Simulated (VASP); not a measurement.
**Ni: single point with r2SCAN**

The system is Ni.

```
Ni
1.0
     0.00000    1.76510    1.76510
     1.76510    0.00000    1.76510
     1.76510    1.76510    0.00000
Ni
1
Direct
  0.00000 0.00000 0.00000
```

- Program: VASP 6.6.1
- Task: single point
- Functional: r2SCAN
- Potentials or basis: VASP PAW PBE potentials, release 64 (Ni)
- Cutoff: 660 eV
- k mesh: 13 × 13 × 13
- Occupations: fermi-dirac, width 0.1 eV
- Spin: collinear spin, ferromagnetic start
- Starting moments: [2.0] μB

| Quantity | Value |
| --- | --- |
| Pressure | -8.5 GPa |
| Net moment | 0.71 μB per cell |
| Site moments | Ni +0.73 μB |
| Valence electrons inside the program's atomic spheres | Ni 9.33 |

Levels at points of the mesh, in eV from the Fermi level:
Spin up:
| k point | band 1 | band 2 | band 3 | band 4 | band 5 | band 6 | band 7 | band 8 | band 9 | band 10 |
| --- | --- | --- | --- | --- | --- | --- | --- | --- | --- | --- |
| (0.00, 0.00, 0.00) | -9.32 | -2.88 | -2.88 | -2.88 | -1.62 | -1.62 | 24.45 | 28.52 | 28.52 | 28.52 |
Spin down:
| k point | band 3 | band 4 | band 5 | band 6 | band 7 | band 8 |
| --- | --- | --- | --- | --- | --- | --- |
| (0.00, 0.00, 0.00) | -1.58 | -1.58 | -0.88 | -0.88 | 24.18 | 28.62 |

Run time: 2.3 min on 1 thread of Intel Xeon 8481C, on a shared host, peak memory 0.18 GiB.

Caveat: the cell stands under tension; the PAW data sets were made with another functional, which shifts forces and pressure a little.
